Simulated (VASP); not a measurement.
**CaCu3C2: single point with PBE**

Crystal: CaCu3C2.

```
CELL_PARAMETERS angstrom
3.11572 0.00000 0.00000
0.00000 3.11572 0.00000
0.00000 0.00000 10.41526
ATOMIC_POSITIONS crystal
Ca 0.50000 0.50000 0.50000
Cu 0.00000 0.00000 0.00000
Cu 0.00000 0.00000 0.71455
Cu 0.00000 0.00000 0.28545
C 0.50000 0.50000 0.84736
C 0.50000 0.50000 0.15264
```

The cell was generated, and may not be a known phase.

- Program: VASP 6.6.1
- Task: single point
- Functional: PBE
- Potentials or basis: VASP PAW PBE potentials, release 64 (Ca_sv, Cu, C)
- Cutoff: 520 eV
- k mesh: 6 × 6 × 2
- Occupations: gaussian, width 0.1 eV
- Spin: no spin polarisation
- Dipole correction: no
- Further INCAR settings: ALGO = Normal; EDIFF = 1e-07; NBANDS = 34

- Pressure: -16.0 GPa
- Largest force: 1.361 eV/Å
- Band gap on the k mesh: zero (an odd number of electrons rules out a gap without spin polarisation)

Forces on the atoms (eV/Å):
```
Ca   0.000  0.000  0.000
Cu   0.000  0.000  0.000
Cu   0.000  0.000  1.361
Cu   0.000  0.000 -1.361
C    0.000  0.000 -0.381
C    0.000  0.000  0.381
```

Stress tensor (GPa, compression positive):
```
-14.59   0.00   0.00
  0.00 -14.59   0.00
  0.00   0.00 -18.70
```

Levels at points of the mesh, in eV from the Fermi level:
```csv
k point,band 23,band 24,band 25,band 26,band 27,band 28,band 29,band 30
"(0.00, 0.00, 0.00)",-1.70,-1.01,1.05,1.05,1.46,1.55,1.55,1.61
"(0.50, 0.00, 0.00)",-1.68,-1.37,-0.18,-0.15,-0.02,1.27,1.91,1.96
"(0.50, 0.50, 0.00)",-1.49,-0.56,-0.56,-0.32,0.91,1.40,2.43,2.46
"(0.00, 0.00, 0.50)",-1.65,-0.25,-0.08,1.04,1.04,1.57,1.57,1.73
"(0.50, 0.00, 0.50)",-1.70,-1.37,-0.37,-0.33,0.02,1.60,1.91,1.96
"(0.50, 0.50, 0.50)",-1.50,-0.40,-0.40,-0.32,0.92,1.36,2.10,2.10
```

It took 99 s on 1 thread of Intel(R) Xeon(R) Platinum 8259CL CPU @ 2.50GHz (Skylake/Cascade Lake), with other jobs on the host, peak memory 0.24 GiB.

Caveat: the cell stands under tension; forces of over 1 eV/Å act on the atoms, so gaps and moduli don't describe the material at rest.
